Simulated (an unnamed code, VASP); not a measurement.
## Re: VASP beside the unnamed code

```
CELL_PARAMETERS angstrom
2.73755 0.00000 0.00000
-1.36877 2.37079 0.00000
0.00000 0.00000 4.41681
ATOMIC_POSITIONS crystal
Re 0.33333 0.66667 0.25000
Re 0.66667 0.33333 0.75000
```

Alike in both runs: functional LDA; k mesh 18 × 18 × 10; occupations gaussian, width 0.1 eV; no spin polarisation.

The unnamed code relaxed the structure, and its values are those at the end. VASP's run is a single point on that final structure, the one shown.

```csv
,VASP,unnamed code
version,VASP 6.6.1,unnamed code
potentials or method,"VASP PAW LDA potentials, release 64 (Re), cutoff 600 eV","scalar-relativistic, plane waves, PAW"
valence electrons in the cell,14,30
```

|  | VASP | unnamed code | unnamed code less VASP |
| --- | --- | --- | --- |
| gap on the k mesh at the Fermi level (eV) | none | none | - |
| pressure (GPa) | 1.6 | 0.0 | -1.61 |

LDA's correlation is that of Perdew and Zunger in VASP and of Perdew and Wang (1992) in the unnamed code. A gap of «none» marks a metal or a gap that the smearing closes. VASP's potentials hold 14 valence electrons a cell and the unnamed code's 30, so a difference there can come from the potentials and not from the codes.

Neither program's run includes spin-orbit coupling.

Time and hardware:

|  | VASP | unnamed code |
| --- | --- | --- |
| wall time | not given | 9 s |
| run on | 1 core | 2 threads |
| processor | Intel Xeon 8259CL | AMD EPYC 7R13 (Zen 3) |
| launch command | `mpirun -np 1 vasp_std > vasp.out` | `dft run input.yaml --threads 2 --pin off --max-ram 32768MiB --backend cpu --events-out ev --progress --plain --runs-dir out` |

Each time is that of a single run on a shared host, so it is rough. The unnamed code's time covers its whole relaxation, of 4 steps. The unnamed code was a development build. These times show the scale of the cost.
